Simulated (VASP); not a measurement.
Write the native input for VASP 6.6.1 that does the following.

```yaml
Task: relaxation of cell and atoms
Functional: PBE
Potentials_or_basis: VASP PAW PBE potentials, release 64 (Al, In_d, Sb, N)
Cutoff: 600 eV
k_mesh: 6 × 6 × 1
Occupations: gaussian, width 0.1 eV
Spin: no spin polarisation
Dipole_correction: no
Further_INCAR_settings: ALGO = Normal; EDIFF = 1e-06; IBRION = 2; EDIFFG = -0.04; NSW = 90; ISIF = 3
```

The structure of AlIn3Sb2N2 lies in POSCAR:

```
AlIn3Sb2N2
1.0
    3.3350701306      0.0000000000      0.0000000000
   -1.6675350653      2.8882554565      0.0000000000
    0.0000000000      0.0000000000     16.7397992013
Al In Sb N
1 3 2 2
Direct
    0.0000000000      0.0000000000      0.5823931783
    0.6666666667      0.3333333333      0.3864989981
    0.6666666667      0.3333333333      0.0710171670
    0.0000000000      0.0000000000      0.9071532706
    0.0000000000      0.0000000000      0.2176295489
    0.6666666667      0.3333333333      0.7670184028
    0.3333333333      0.6666666667      0.5750237848
    0.3333333333      0.6666666667      0.9932656895
```

The cell was generated, and may not be a known phase.

One way to write it, as run:

INCAR

```
PREC     = Accurate       # precision mode
ENCUT    = 600            # plane-wave cutoff, eV
EDIFF    = 1E-6           # SCF threshold, eV
ISMEAR   = 0              # smearing method
SIGMA    = 0.1            # smearing width, eV
LREAL    = F              # projectors in reciprocal space
LASPH    = T              # aspherical terms in the spheres
NELM     = 60             # most SCF steps
ALGO     = Normal         # electronic algorithm
ISIF     = 3              # what is computed and relaxed
LWAVE    = F              # write WAVECAR
LCHARG   = F              # write CHGCAR
GGA      = PE             # functional
IBRION   = 2              # ionic algorithm
NSW      = 90             # ionic steps
EDIFFG   = -0.04          # ionic threshold
```

KPOINTS

```
Automatic mesh
0
Gamma
  6 6 1
```

Potentials or basis: VASP PAW PBE potentials, release 64 (Al, In_d, Sb, N).

Run with:

```console
$ cat potpaw_PBE.64/Al/POTCAR potpaw_PBE.64/In_d/POTCAR potpaw_PBE.64/Sb/POTCAR potpaw_PBE.64/N/POTCAR > POTCAR
$ mpirun -np 1 vasp_std > vasp.out
```

It gave:

| Property | Result |
| --- | --- |
| Relaxed volume | 20.75 Å³/atom |
| Relaxed cell | a = 3.315 Å, b = 3.315 Å, c = 17.444 Å, α = 90.00°, β = 90.00°, γ = 120.00° |
| Space group after relaxing (to 0.1 Å) | P3m1 (No. 156) |
| Energy gained by relaxing | 13.7 meV/atom |
| Ionic steps | 25 |
| Pressure after relaxing | 0.0 GPa |
| Largest force after relaxing | 0.036 eV/Å |
| Band gap on the k mesh | zero (bands 31 and 32 overlap by 3.17 eV) |

Caveat: the k points lie up to 0.36 Å⁻¹ apart in the final cell, too coarse for converged energies and pressures of a metal; spin-orbit coupling is left out, which moves the levels of the heavy elements.

Run time: 20 min on 1 thread of Intel Xeon 8259CL, on a shared host, peak memory 0.38 GiB.
